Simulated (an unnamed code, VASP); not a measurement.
## One calculation of AlPdC4N4, two programs

```
Al Pd C N
1.0
     5.83990    0.00000    0.00000
     0.00000    5.83990    0.00000
     0.00000    0.00000    5.83990
Al Pd C N
1 1 4 4
Direct
  0.50000 0.50000 0.50000
  0.00000 0.00000 0.00000
  0.20154 0.20154 0.20154
  0.20154 0.79846 0.79846
  0.79846 0.20154 0.79846
  0.79846 0.79846 0.20154
  0.31788 0.31788 0.31788
  0.31788 0.68212 0.68212
  0.68212 0.31788 0.68212
  0.68212 0.68212 0.31788
```

Alike in both runs: functional PBE; k mesh 4 × 4 × 4; occupations gaussian, width 0.1 eV; collinear spin.

The unnamed code relaxed the structure, and its values are those at the end. VASP's run is a single point on that final structure, the one shown.

|  | VASP | unnamed code |
| --- | --- | --- |
| version | VASP 6.6.1 | unnamed code |
| potentials or method | VASP PAW PBE potentials, release 64 (Al, Pd_sv_GW, C, N) | scalar-relativistic, plane waves, PAW |
| plane-wave cutoff (eV) | 700 | 420 |
| valence electrons in the cell | 57 | 57 |

|  | VASP | unnamed code | unnamed code less VASP |
| --- | --- | --- | --- |
| gap on the k mesh at the Fermi level (eV) | none | none | - |
| pressure (GPa) | 0.3 | 0.1 | -0.19 |
| rms of the force components (eV/Å) | 0.164 | 0.015 | -0.1489 |
| net moment per atom (μB) | 0.10 | 0.10 | 0.000 |
| size of the moment on the site where the two differ most (μB) | 0.51 | 0.44 | -0.072 |

Site moments also hang on the region over which each program counts them. A gap of «none» marks a metal or a gap that the smearing closes. One of these differences is far larger than is usual between the two programs; its cause wasn't traced. The functional is the same, so the differences come from potentials, cutoffs and numerics.

Noted on VASP's run: the standard files for N, O and F lose accuracy on very short bonds.

How long it took:

|  | unnamed code | VASP |
| --- | --- | --- |
| wall time | 46 s | not given |
| run on | 1 thread | 1 core |
| processor | AMD EPYC 9R14 (Zen 4) | AMD EPYC 7R43 (Zen 3) |
| launch command | `dft run input.yaml --threads 1 --pin off --max-ram 2560MiB --backend cpu --events-out ev --progress --plain --runs-dir out` | `mpirun -np 1 vasp_std > vasp.out` |

Each time is that of a single run on a shared host, so it is rough. The unnamed code's time covers its whole relaxation, of 5 steps. The unnamed code was a development build. These times show the scale of the cost.
